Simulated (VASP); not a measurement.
Input of a VASP 6.6.1 run:

File INCAR:

```
SYSTEM = ZrH
  PREC = Accurate
  ENCUT = 500
  EDIFF = 1E-6
  ISMEAR = 0
  SIGMA = 0.1
  LREAL = .False.
  LASPH = .True.
  NELM = 120
  ALGO = Normal
  ISIF = 2
  LWAVE = .False.
  LCHARG = .False.
  GGA = PE
  NBANDS = 14
  GGA_COMPAT = .False.
```

Contents of KPOINTS:

```
regular mesh
0
Gamma
  6 6 6
  0 0 0
```

Contents of POSCAR:

```
ZrH
1.0
    2.9436441907      0.0000000000      0.0000000000
    0.0000000000      2.9436441907      0.0000000000
    0.0000000000      0.0000000000      2.9436441907
Zr H
1 1
Direct
    0.0000000000      0.0000000000      0.0000000000
    0.5000000000      0.5000000000      0.5000000000
```

Potentials or basis: VASP PAW PBE potentials, release 64 (Zr_sv, H).

Launch:

```sh
$ cat potpaw_PBE.64/Zr_sv/POTCAR potpaw_PBE.64/H/POTCAR > POTCAR
$ mpirun -np 1 vasp_std > vasp.out
```

Question: Predict the pressure.

Answer: -0.1 GPa.

Question: Predict the band gap on the k mesh.

Answer: Zero (an odd number of electrons rules out a gap without spin polarisation).

Caveat: an odd number of electrons without spin polarisation forces a metal; a magnetic or distorted state may lie lower.

Run time: the PBE single point behind this (2 atoms in its input) needed 5.1 s of wall time on one MPI rank of Intel Xeon 8481C. The host was shared with other jobs.
